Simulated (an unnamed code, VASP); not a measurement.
# One calculation of NaAu7, two programs

```
Na Au
1.0
     0.00000    4.16172    4.16172
     4.16172    0.00000    4.16172
     4.16172    4.16172    0.00000
Na Au
1 7
Direct
  0.00000 0.00000 0.00000
  0.50000 0.50000 0.50000
  0.00000 0.50000 0.00000
  0.50000 0.00000 0.00000
  0.00000 0.50000 0.50000
  0.50000 0.00000 0.50000
  0.00000 0.00000 0.50000
  0.50000 0.50000 0.00000
```

Change from the starting cell: species swapped into the SbPt7 type (Fm-3m, No. 225).

Alike in both runs: task single point; functional PBE; k mesh 4 × 4 × 4; occupations gaussian, width 0.1 eV; no spin polarisation.

|  | VASP | unnamed code |
| --- | --- | --- |
| version | VASP 6.6.1 | unnamed code |
| potentials or method | VASP PAW PBE potentials, release 64 (Na_pv, Au) | scalar-relativistic, plane waves, PAW |
| plane-wave cutoff (eV) | 520 | 420 |
| valence electrons in the cell | 84 | 142 |

|  | VASP | unnamed code | unnamed code less VASP |
| --- | --- | --- | --- |
| gap on the k mesh at the Fermi level (eV) | none | none | - |
| pressure (GPa) | 1.3 | 1.5 | +0.17 |

A gap of «none» marks a metal or a gap that the smearing closes. The functional is the same, so the differences come from potentials, cutoffs and numerics. VASP's potentials hold 84 valence electrons a cell and the unnamed code's 142, so a difference there can come from the potentials and not from the codes.

Neither program's run includes spin-orbit coupling.

Cost of the runs:

- unnamed code: 3.1 s of wall time on 1 thread of an Intel Xeon Platinum 8488C (Sapphire Rapids), started by `dft run input.yaml --threads 1 --pin off --max-ram 2048MiB --backend cpu --events-out ev --progress --plain --runs-dir out`.

Each time is that of a single run on a shared host, so it is rough. A run may also have computed things that aren't shown. The unnamed code was a development build. These times show the scale of the cost.
